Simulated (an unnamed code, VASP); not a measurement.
NiI3: VASP beside the unnamed code

The input INCAR:

```
SYSTEM = NiI3
PREC = Accurate
ENCUT = 520
EDIFF = 1E-6
ISMEAR = 0
SIGMA = 0.05
LREAL = .FALSE.
LASPH = .TRUE.
NELM = 150
ALGO = Normal
ISIF = 2
LWAVE = .FALSE.
LCHARG = .FALSE.
ISPIN = 2
MAGMOM = 1.83 0 0 0
LORBIT = 11
LMAXMIX = 4
LDAU = .TRUE.
LDAUTYPE = 2
LDAUL = 2 -1
LDAUU = 6.2 0
LDAUJ = 0 0
LDAUPRINT = 1
GGA = PE
NBANDS = 28
```

KPOINTS

```
Automatic mesh
0
G
  6 6 6
  0 0 0
```

The input POSCAR:

```
NiI3
1.0
    5.5589997942      0.0000000000      0.0000000000
    0.0000000000      5.5589997942      0.0000000000
    0.0000000000      0.0000000000      5.5589997942
Ni I
1 3
Direct
    0.0000000000      0.0000000000      0.0000000000
    0.5000000000      0.0000000000      0.0000000000
    0.0000000000      0.0000000000      0.5000000000
    0.0000000000      0.5000000000      0.0000000000
```

Input for the unnamed code:

```yaml
crystal:
  lattice:
    - [5.5589997942, 0.0, 0.0]
    - [0.0, 5.5589997942, 0.0]
    - [0.0, 0.0, 5.5589997942]
  atoms:
    - { symbol: Ni, position: [0.0, 0.0, 0.0], spin: 1.82 }
    - { symbol: I, position: [0.5, 0.0, 0.0] }
    - { symbol: I, position: [0.0, 0.0, 0.5] }
    - { symbol: I, position: [0.0, 0.5, 0.0] }
basis:
  ecutwfc: 420
  ecutrho_ratio: 4
kpoints:
  mp_grid: { grid: [6, 6, 6] }
hamiltonian:
  xc: pbe
  hubbard:
    sites:
      - { species: Ni, l: d, u_eff: 6.2, starting_ns: start.occupation_matrices }
    ns_hold: { iters: 6 }
scf:
  occupations: { method: gaussian, width: 0.05 }
  lower_state_search: "off"
output:
  forces: true
  stress: true
  eigenvalues: true
  populations: true
  hubbard: { sites: [{ species: Ni, l: d }] }
magnetization:
  spin_polarized: true
```

Alike in both runs: task single point; functional PBE; k mesh 6 × 6 × 6; occupations gaussian, width 0.05 eV; collinear spin; Hubbard terms Ni d U = 6.2 eV.

|  | VASP | unnamed code |
| --- | --- | --- |
| version | VASP 6.6.1 | unnamed code |
| potentials or method | VASP PAW PBE potentials, release 64 (Ni, I) | scalar-relativistic, plane waves, PAW |
| plane-wave cutoff (eV) | 520 | 420 |
| valence electrons in the cell | 31 | 69 |

```csv
,VASP,unnamed code,unnamed code less VASP
gap on the k mesh at the Fermi level (eV),none,none,-
pressure (GPa),-0.2,0.0,+0.20
net moment per atom (μB),0.42,0.42,-0.005
size of the moment on the site where the two differ most (μB),1.69,1.66,-0.033
```

Site moments also hang on the region over which each program counts them. The programs project onto different local orbitals, so the same U acts differently, and such runs can settle in different states. A gap of «none» marks a metal or a gap that the smearing closes. VASP's potentials hold 31 valence electrons a cell and the unnamed code's 69, so a difference there can come from the potentials and not from the codes. The unnamed code's warnings: filled band counts differ across k points.

Neither program's run includes spin-orbit coupling.

How long it took:

- unnamed code: 17 s of wall time on 2 threads of an Arm Neoverse V2, started by `dft run input.yaml --threads 2 --pin off --max-ram 2662MiB --backend cpu --events-out ev --progress --plain --runs-dir out`.

Each run was timed once on a host shared with other jobs, which can slow it. A run may also have computed things that aren't shown. The unnamed code was a development build. These times show the scale of the cost.
